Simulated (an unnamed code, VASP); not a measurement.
**Two plane-wave programs on MnS**

INCAR

```
SYSTEM = MnS
ALGO = Normal ; EDIFF = 1E-6
ENCUT = 520 ; GGA = PS
ISIF = 2 ; ISMEAR = -1
ISPIN = 2 ; LASPH = .TRUE.
LCHARG = .FALSE. ; LMAXMIX = 4
LORBIT = 11 ; LREAL = .FALSE.
LWAVE = .FALSE. ; MAGMOM = 4.8 4.8 0 0
NBANDS = 31 ; NELM = 150
PREC = Accurate ; SIGMA = 0.1
```

The input KPOINTS:

```
k-points
0
G
  10 5 10
  0 0 0
```

The input POSCAR:

```
MnS
1.0
    3.0990400000      0.0000000000      0.0000000000
    0.0000000000      6.1980800000      0.0000000000
    0.0000000000      0.0000000000      3.0990400000
Mn S
2 2
Direct
    0.5000000000      0.2500000000      0.5000000000
    0.5000000000      0.7500000000      0.5000000000
    0.0000000000      0.0000000000      0.0000000000
    0.0000000000      0.5000000000      0.0000000000
```

Input for the unnamed code:

```yaml
crystal:
  lattice:
    - [3.09904, 0.0, 0.0]
    - [0.0, 6.19808, 0.0]
    - [0.0, 0.0, 3.09904]
  atoms:
    - { symbol: Mn, position: [0.5, 0.25, 0.5], spin: 4.8 }
    - { symbol: S, position: [0.0, 0.0, 0.0] }
    - { symbol: Mn, position: [0.5, 0.75, 0.5], spin: 4.8 }
    - { symbol: S, position: [0.0, 0.5, 0.0] }
basis:
  ecutwfc: 470.0
kpoints:
  mp_grid:
    grid: [10, 5, 10]
    shift: [0.0, 0.0, 0.0]
hamiltonian:
  xc: pbesol
magnetization:
  spin_polarized: true
scf:
  max_iter: 50
  occupations:
    method: fermi_dirac
output:
  eigenvalues: true
```

Alike in both runs: task single point; functional PBEsol; k mesh 10 × 5 × 10; collinear spin.

```csv
,VASP,unnamed code
version,VASP 6.6.1,unnamed code
potentials or method,"VASP PAW PBE potentials, release 64 (Mn_pv, S), cutoff 520 eV","plane waves, PAW"
occupations,"fermi-dirac, width 0.1 eV",fermi-dirac
valence electrons in the cell,38,42
```

The unnamed code gave:

- gap on the k mesh at the Fermi level (eV): none
- net moment per atom (μB): 1.68
- size of the moment on the site where the two differ most (μB): 0.12

Task: Which values does VASP return?

Result: gap on the k mesh at the Fermi level (eV): none; net moment per atom (μB): 1.69; size of the moment on the site where the two differ most (μB): 0.11.

VASP's potentials were made for PBE, not for PBEsol. Site moments also hang on the region over which each program counts them. A gap of «none» marks a metal or a gap that the smearing closes. VASP's potentials hold 38 valence electrons a cell and the unnamed code's 42, so a difference there can come from the potentials and not from the codes.
